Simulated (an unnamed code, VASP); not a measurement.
# CuAu: VASP beside the unnamed code

```xyz
2
Lattice="2.8507 0.0000 0.0000 0.0000 2.8507 0.0000 0.0000 0.0000 3.5816" Properties=species:S:1:pos:R:3 pbc="T T T"
Cu    1.1260    1.1260    1.4147
Au    0.2993    0.2993    0.3761
```

Change from the starting cell: shortest bond scaled by 0.58, PAW files.

Alike in both runs: task electric field gradients; functional PBEsol; k mesh 11 × 11 × 8; occupations fermi-dirac, width 0.05 eV; no spin polarisation.

|  | VASP | unnamed code |
| --- | --- | --- |
| version | VASP 6.6.1 | unnamed code |
| potentials or method | VASP PAW PBE potentials, release 64 (Cu_sv_GW, Au_sv_GW) | PAW with the unnamed code's default frozen-core files, scalar-relativistic |
| plane-wave cutoff (eV) | 610 | 420 |
| valence electrons in the cell | 38 | 38 |

|  | VASP | unnamed code | unnamed code less VASP |
| --- | --- | --- | --- |
| rms of the force components (eV/Å) | 40.097 | 36.501 | -3.5959 |
| size of Vzz on the site where it differs most (V/Å²) | 488.7 | 562.1 | +73.43 |

VASP's potentials were made for PBE, not for PBEsol. Atom by atom the forces differ by 3.597 eV/Å (rms over components). The functional is the same, so the differences come from potentials, cutoffs and numerics.

Neither program's run includes spin-orbit coupling. Noted on VASP's run: the cell as given lies far from equilibrium.

How long it took:

|  | VASP | unnamed code |
| --- | --- | --- |
| wall time | not given | 25 s |
| run on | 1 core | 1 thread |
| processor | Intel Xeon 6975P-C (Granite Rapids) | Arm Neoverse V1 |
| launch command | `mpirun -np 1 vasp_std > vasp.out` | `dft run input.yaml --threads 1 --pin off --max-ram 2048MiB --backend cpu --events-out ev --progress --plain --runs-dir out` |

Each run was timed once on a host shared with other jobs, which can slow it. A time includes anything else that the run computed. The unnamed code was a development build.
